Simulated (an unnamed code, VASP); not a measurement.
One calculation of TePb, two programs

```
CELL_PARAMETERS angstrom
-0.08842 3.24477 3.24477
3.24477 -0.08842 3.24477
3.24477 3.24477 -0.08842
ATOMIC_POSITIONS crystal
Pb 0.00000 0.00000 0.00000
Te 0.50000 0.50000 0.50000
```

Change from the starting cell: epitaxial_111 strain +2.0%.

Alike in both runs: task single point; functional r2SCAN; k mesh 8 × 8 × 8; no spin polarisation.

|  | VASP | unnamed code |
| --- | --- | --- |
| version | VASP 6.6.1 | unnamed code |
| potentials or method | VASP PAW PBE potentials, release 64 (Pb_d, Te) | plane waves, PAW |
| plane-wave cutoff (eV) | 520 | 500 |
| occupations | gaussian, width 0.01 eV | fixed |
| valence electrons in the cell | 20 | 30 |

|  | VASP | unnamed code | unnamed code less VASP |
| --- | --- | --- | --- |
| gap on the k mesh at the Fermi level (eV) | 0.86 | 0.86 | -0.003 |
| pressure (GPa) | -0.8 | -0.8 | +0.02 |
| traceless stress, the component that is largest in VASP (GPa) | 0.39 | 0.39 | 0.000 |

VASP's potentials were made for PBE, not for r2SCAN. VASP's potentials hold 20 valence electrons a cell and the unnamed code's 30, so a difference there can come from the potentials and not from the codes.

Spin-orbit coupling is off throughout.

Time and hardware:

- unnamed code: 4.8 s of wall time on 2 threads of an AMD EPYC 7R13 (Zen 3), started by `dft run input.yaml --threads 2 --pin off --max-ram 18432MiB --backend cpu --events-out ev --progress --plain --runs-dir out`.

Each time is that of a single run on a host shared with other jobs, which can slow it. A time includes anything else that the run computed. The unnamed code was a development build. These times show the scale of the cost.
